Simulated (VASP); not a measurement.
# Sn4S8F (a cell with a defect) in VASP: further runs

Runs on Sn4S8F (a cell with a defect). Level: PBE+D3(BJ). Tasks: single point.

Program: VASP 6.6.1. These are calculated values, not measurements. Logs are shortened: lines on timing, memory, paths and dates and some standing lists are left out, and cuts for length are marked.

### Step 1. The cell of the first run

The cell holds a defect, 13 atoms: a = 7.210 Å, b = 6.244 Å, c = 5.460 Å, α = 90.00°, β = 90.00°, γ = 90.00°.

### Step 2. Single point, PBE+D3(BJ), collinear spin, zero start

Contents of INCAR:

```
SYSTEM = Sn4S8F
PREC = Accurate ; ENCUT = 520
EDIFF = 1E-7 ; ISMEAR = 0
SIGMA = 0.05 ; LREAL = .False.
LASPH = .True. ; NELM = 150
ALGO = Normal ; ISIF = 2
LWAVE = .False. ; LCHARG = .True.
ISPIN = 2 ; MAGMOM = 0 0 0 0 0 0 0 0 0 0 0 0 0
LORBIT = 11 ; GGA = PE
IVDW = 12 ; LELF = .True.
LVHAR = .True. ; NBANDS = 72
```

Contents of KPOINTS:

```
Automatic mesh
0
Gamma
  2 2 3
  0 0 0
```

Contents of POSCAR:

```
Sn4S8F
1.0
   -3.6050000000     -6.2440430000      0.0000000000
    5.4075000000     -3.1220220000      0.0000000000
    0.0000000000      0.0000000000      5.4600000000
Sn S F
4 8 1
Direct
    0.7505927870      0.5013229768     -0.0263906593
    0.5080195505     -0.0008000963     -0.0089877289
    0.2506139180      0.5003378963      0.0304254579
   -0.0071086193     -0.0005622880     -0.0094166667
    0.4958966678      0.6701563546      0.7300313187
    0.5196458547      0.3272542406      0.2550650183
    0.2504519088      0.1695354843      0.7380432234
    0.2502947625      0.8542908218      0.2650668498
    0.0051849049      0.6700004775      0.7301474359
   -0.0184535971      0.3272850268      0.2554034799
    0.7503309609      0.1615543438      0.7059479853
    0.7506513858      0.8262502535      0.2675853480
    0.2509225807      0.4910851417      0.4746926740
```

Potentials or basis: VASP PAW PBE potentials, release 64 (Sn_d, S, F).

Launch:

```
$ cat potpaw_PBE.64/Sn_d/POTCAR potpaw_PBE.64/S/POTCAR potpaw_PBE.64/F/POTCAR > POTCAR
$ mpirun -np 1 vasp_std > vasp.out
```

OUTCAR:

```text
SYSTEM = Sn4S8F
   PREC = Accurate
   ENCUT = 520
   EDIFF = 1E-7
   ISMEAR = 0
   LREAL = .False.
   LASPH = .True.
   NELM = 150
   ISIF = 2
   ISPIN = 2
   LORBIT = 11
   GGA = PE
   IVDW = 12
 IVDW          = 12

 ion  position               nearest neighbor table
   1  0.751  0.501  0.974-   9 2.50   5 2.50   6 2.51  10 2.51  11 2.58  12 2.59   2 3.57   4 3.57
                             4 3.59   2 3.59   3 3.62   3 3.62
   2  0.508  0.999  0.991-   5 2.50   6 2.51   7 2.55  11 2.55  12 2.55   8 2.55   4 3.50   1 3.57
                             1 3.59   3 3.63   3 3.64   4 3.71
   3  0.251  0.500  0.030-  13 2.43   6 2.54  10 2.54   8 2.55   7 2.61   9 2.63   5 2.63   1 3.62
                             1 3.62   2 3.63   4 3.63   2 3.64   4 3.64
   4  0.993  0.999  0.991-   9 2.50  10 2.51   7 2.55  11 2.55  12 2.55   8 2.55   2 3.50   1 3.57
                             1 3.59   3 3.63   3 3.64   2 3.71
   5  0.496  0.670  0.730-   1 2.50   2 2.50   3 2.63
   6  0.520  0.327  0.255-   2 2.51   1 2.51   3 2.54
   7  0.250  0.170  0.738-   4 2.55   2 2.55   3 2.61
   8  0.250  0.854  0.265-   2 2.55   4 2.55   3 2.55
   9  0.005  0.670  0.730-   1 2.50   4 2.50   3 2.63
  10  0.982  0.327  0.255-   4 2.51   1 2.51   3 2.54
  11  0.750  0.162  0.706-   4 2.55   2 2.55   1 2.58
  12  0.751  0.826  0.268-   2 2.55   4 2.55   1 2.59
  13  0.251  0.491  0.475-   3 2.43

  LATTYP: Found a simple orthorhombic cell.
 ALAT       =     5.4600000000
 B/A-ratio  =     1.1435976870
 C/A-ratio  =     1.3205127949

  Lattice vectors:

 A1 = (   0.0000000000,   0.0000000000,  -5.4600000000)
 A2 = (   5.4075000000,  -3.1220220000,   0.0000000000)
 A3 = (  -3.6050000000,  -6.2440430000,   0.0000000000)

Analysis of symmetry for initial positions (statically):
=====================================================================
 Subroutine PRICEL returns:
 Original cell was already a primitive cell.

 Routine SETGRP: Setting up the symmetry group for a
 simple orthorhombic supercell.

 Subroutine GETGRP returns: Found  1 space group operations
 (whereof  1 operations were pure point group operations)
 out of a pool of  8 trial point group operations.

The static configuration has the point symmetry C_1 .

Analysis of symmetry for dynamics (positions and initial velocities):
=====================================================================
 Subroutine PRICEL returns:
 Original cell was already a primitive cell.

 Routine SETGRP: Setting up the symmetry group for a
 simple orthorhombic supercell.

 Subroutine GETGRP returns: Found  1 space group operations
 (whereof  1 operations were pure point group operations)
 out of a pool of  8 trial point group operations.

The dynamic configuration has the point symmetry C_1 .

Analysis of structural, dynamic, and magnetic symmetry:
=====================================================================
 Subroutine PRICEL returns:
 Original cell was already a primitive cell.

 Routine SETGRP: Setting up the symmetry group for a
 simple orthorhombic supercell.

 Subroutine GETGRP returns: Found  1 space group operations
 (whereof  1 operations were pure point group operations)
 out of a pool of  8 trial point group operations.

The overall configuration has the point symmetry C_1 .

 Subroutine INISYM returns: Found  1 space group operations
 (whereof  1 operations are pure point group operations),
 and found     1 'primitive' translations

----------------------------------------------------------------------------------------

                                     Primitive cell

  volume of cell :     245.8068

  direct lattice vectors                    reciprocal lattice vectors
    -3.605000000 -6.244043000  0.000000000    -0.069348136 -0.120114479  0.000000000
     5.407500000 -3.122022000  0.000000000     0.138696250 -0.080076319  0.000000000
     0.000000000  0.000000000  5.460000000     0.000000000  0.000000000  0.183150183

  length of vectors
     7.209999860  6.244043371  5.460000000     0.138696258  0.160152635  0.183150183

  position of ions in fractional coordinates (direct lattice)
     0.750592787  0.501322977  0.973609341
[... 84 lines left out ...]
   LREAL  =      F    real-space projection
   EDIFFG = 0.1E-05   stopping-criterion for IOM
   NSW    =      0    number of steps for IOM
   IBRION =     -1    ionic relax: 0-MD 1-quasi-New 2-CG
   NFREE  =      0    steps in history (QN), initial steepest desc. (CG)
   ISIF   =      2    stress and relaxation
   ISYM   =      2    0-nonsym 1-usesym 2-fastsym
   POTIM  = 0.5000    time-step for ionic-motion
   TEBEG  =    0.0;   TEEND  =   0.0 temperature during run
   PSTRESS=    0.0 pullay stress
   NELECT =     111.0000    total number of electrons
   NUPDOWN=      -1.0000    fix difference up-down
   EMIN   =  10.00;   EMAX   =-10.00  energy-range for DOS
   EFERMI =   0.00;   METHOD = LEGACY
   ISMEAR =     0;   SIGMA  =   0.05  broadening in eV -4-tet -1-fermi 0-gaus
   EFERMI_NEDOS =   21; number of points for ismear=-14 and -15
   IALGO  =     38    algorithm
   IMIX   =      4    mixing-type and parameters
     AMIX     =   0.40;   BMIX     =  1.00
     AMIX_MAG =   1.60;   BMIX_MAG =  1.00
  volume/ion in A,a.u.               =      18.91       127.60
  Fermi-wavevector in a.u.,A,eV,Ry     =   1.255985  2.373468 21.463178  1.577499
  Thomas-Fermi vector in A             =   2.389715
   LORBIT       =     11    0 simple, 1 ext, 2 COOP (PROOUT), +10 PAW based schemes
   GGA     = PE    functional components
   LHFCALC =     F    Hartree Fock is set to
   AEXX    =    0.0000 exact exchange contribution
   IVDW    =    12    specifies the selected vdW correction
   LEPSILON=     F    determine dielectric tensor
   LRPA    =     F    only Hartree local field effects (RPA)
 spin polarized calculation
 Gauss-broadening in eV      SIGMA  =   0.05
  energy-cutoff  :      520.00
  volume of cell :      245.81
 maximum number of plane-waves:      6653
 NGX is ok and might be reduce to    54
   NGX = 27   NGY = 23   NGZ = 21

 number of electron     110.9999996 magnetization       0.0039299

 Free energy of the ion-electron system (eV)
  ---------------------------------------------------
  ext. energy  EPLUGINS =         0.00000000
  ---------------------------------------------------
  free energy    TOTEN  =       -52.94174755 eV

  energy without entropy =      -52.93008519  energy(sigma->0) =      -52.93591637

 E-fermi :   6.4037     XC(G=0): -10.3998

 val. band max:        6.3631270564   @ k =   0.0000   0.0000   0.0000
 cond. band min:       6.4229674381   @ k =   0.0000   0.5000   0.3333
 fundamental gap:      0.0598403817
 Fermi energy:         6.4037272372

 spin component 1

 k-point     1 :       0.0000    0.0000    0.0000
  band No.  band energies     occupation
      1     -15.3007      1.00000
      2     -14.9261      1.00000
      3     -14.8937      1.00000
      4     -14.8894      1.00000
      5     -14.8391      1.00000
      6     -14.8350      1.00000
[... 549 lines left out ...]
     66      12.1563      0.00000
     67      12.3529      0.00000
 Fermi energy:         6.4037272372

 spin component 2

 k-point     1 :       0.0000    0.0000    0.0000
  band No.  band energies     occupation
      1     -15.2993      1.00000
      2     -14.9261      1.00000
      3     -14.8937      1.00000
      4     -14.8894      1.00000
      5     -14.8391      1.00000
      6     -14.8350      1.00000
[... 549 lines left out ...]
     66      12.1563      0.00000
     67      12.3531      0.00000
 [bands above 67 left out]

------------------------ aborting loop because EDIFF is reached ----------------------------------------

 Edisp (eV)   -4.55122

 E8    (eV) :    -1.8453

  FORCE on cell =-STRESS in cart. coord.  units (eV):
  Direction    XX          YY          ZZ          XY          YZ          ZX
  --------------------------------------------------------------------------------------
  -------------------------------------------------------------------------------------
  Total      11.75216    13.28577    10.01309     1.31775    -0.58167     1.02839
  in kB      76.60103    86.59715    65.26569     8.58916    -3.79136     6.70311
  external pressure =       76.15 kB  Pullay stress =        0.00 kB

 VOLUME and BASIS-vectors are now :
 -----------------------------------------------------------------------------
  energy-cutoff  :      520.00
  volume of cell :      245.81
      direct lattice vectors                 reciprocal lattice vectors
    -3.605000000 -6.244043000  0.000000000    -0.069348136 -0.120114479  0.000000000
     5.407500000 -3.122022000  0.000000000     0.138696250 -0.080076319  0.000000000
     0.000000000  0.000000000  5.460000000     0.000000000  0.000000000  0.183150183

 POSITION                                       TOTAL-FORCE (eV/Angst)
 -----------------------------------------------------------------------------------
      0.00502     -6.25188      5.31591         0.010671     -0.005411     -0.005734
      3.57176     -6.29162      5.41093        -0.002131      0.020356     -0.020233
      1.80211     -3.12691      0.16612         0.004595      0.005455     -0.034769
      1.82509     -9.31992      5.40858        -0.017299     -0.007392     -0.012486
      1.83616     -5.18864      3.98597         0.003701     -0.016240      0.019938
     -0.10370     -4.26639      1.39265        -0.001834     -0.001557      0.004231
      0.01388     -2.09313      4.02972         0.020605     -0.015874      0.004426
      3.71727     -4.22997      1.44726        -0.031200      0.011873      0.010885
      3.60434     -2.12413      3.98661         0.012224     -0.000510      0.006787
     -1.76868     -7.15061      1.39450        -0.001156     -0.000110     -0.010693
     -1.83134     -5.18947      3.85448        -0.005175     -0.000646      0.014109
      1.76185     -7.26667      1.46102         0.009846     -0.000258     -0.001389
      1.75097     -3.09995      2.59182        -0.002846      0.010313      0.024927
 -----------------------------------------------------------------------------------
    total drift:                                0.000137      0.000586      0.000281

  FREE ENERGIE OF THE ION-ELECTRON SYSTEM (eV)
  ---------------------------------------------------
  free  energy   TOTEN  =       -57.4929722543 eV

  energy  without entropy=      -57.4813098967  energy(sigma->0) =      -57.48714108

 total charge

# of ion       s       p       d       tot
------------------------------------------
    1        1.031   1.114  10.166  12.311
    2        1.028   1.105  10.170  12.302
    3        1.028   1.011  10.145  12.185
    4        1.027   1.105  10.170  12.302
    5        1.379   2.324   0.000   3.703
    6        1.379   2.338   0.000   3.717
    7        1.378   2.311   0.000   3.690
    8        1.378   2.319   0.000   3.697
    9        1.379   2.324   0.000   3.703
   10        1.379   2.338   0.000   3.717
   11        1.371   2.341   0.000   3.712
   12        1.370   2.344   0.000   3.714
   13        1.759   4.287   0.000   6.046
--------------------------------------------------
tot         16.887  27.261  40.652  84.799

 magnetization (x)

# of ion       s       p       d       tot
------------------------------------------
    1       -0.000  -0.000   0.000   0.000
    2       -0.000  -0.000   0.000   0.000
    3       -0.000  -0.000   0.000  -0.000
    4       -0.000  -0.000   0.000   0.000
    5        0.000   0.000   0.000   0.000
    6        0.000   0.000   0.000   0.000
    7        0.000   0.001   0.000   0.001
    8        0.000   0.001   0.000   0.001
    9        0.000   0.000   0.000   0.000
   10        0.000   0.000   0.000   0.000
   11        0.000   0.000   0.000   0.000
   12        0.000   0.000   0.000   0.000
   13        0.000   0.001   0.000   0.001
--------------------------------------------------
tot          0.000   0.004   0.000   0.004
```

Run time: 11 min. Hardware: 1 thread of Oxide Virtual Turin-like, shared host; peak memory 0.47 GiB.

Results:

* Free energy: -57.4930 eV
* Pressure: 7.6 GPa
* Largest force: 0.035 eV/Å
* Net moment: 0.00 μB per cell
* Valence electrons inside the program's atomic spheres: Sn 12.31, 12.30, 12.19 (each value once); S 3.70, 3.72, 3.69, 3.71 (each value once); F 6.05
* Dispersion energy per atom: -0.350 eV

Forces on the atoms (eV/Å):
```
Sn   0.011 -0.005 -0.006
Sn  -0.002  0.020 -0.020
Sn   0.005  0.005 -0.035
Sn  -0.017 -0.007 -0.012
S    0.004 -0.016  0.020
S   -0.002 -0.002  0.004
S    0.021 -0.016  0.004
S   -0.031  0.012  0.011
S    0.012 -0.001  0.007
S   -0.001  0.000 -0.011
S   -0.005 -0.001  0.014
S    0.010  0.000 -0.001
F   -0.003  0.010  0.025
```

Levels at points of the mesh, in eV from the Fermi level:
Spin up:
```csv
k point,band 51,band 52,band 53,band 54,band 55,band 56,band 57,band 58,band 59,band 60
"(0.00, 0.00, 0.00)",-0.82,-0.82,-0.52,-0.49,-0.04,0.12,1.54,1.76,2.06,2.28
"(0.50, 0.00, 0.00)",-1.10,-0.79,-0.54,-0.43,-0.10,0.30,1.61,1.84,2.77,2.99
"(0.00, 0.50, 0.00)",-0.55,-0.50,-0.37,-0.36,-0.29,-0.24,1.58,1.77,2.52,2.55
"(0.50, 0.50, 0.00)",-1.11,-0.96,-0.69,-0.46,-0.18,0.04,2.08,2.28,2.43,2.52
```
Spin down:
```
           k point  band 53  band 54  band 55  band 56  band 57  band 58
(0.00, 0.00, 0.00)    -0.52    -0.49    -0.04     0.12     1.54     1.76
(0.50, 0.00, 0.00)    -0.54    -0.43    -0.10     0.30     1.61     1.84
(0.00, 0.50, 0.00)    -0.37    -0.36    -0.29    -0.24     1.58     1.77
(0.50, 0.50, 0.00)    -0.69    -0.46    -0.18     0.04     2.08     2.28
```

Caveat: the k points lie up to 0.50 Å⁻¹ apart; no moment was typed at the start, so none could form; spin-orbit coupling is left out, which moves the levels of the heavy elements.

(Part 1 of 2 ends here.)
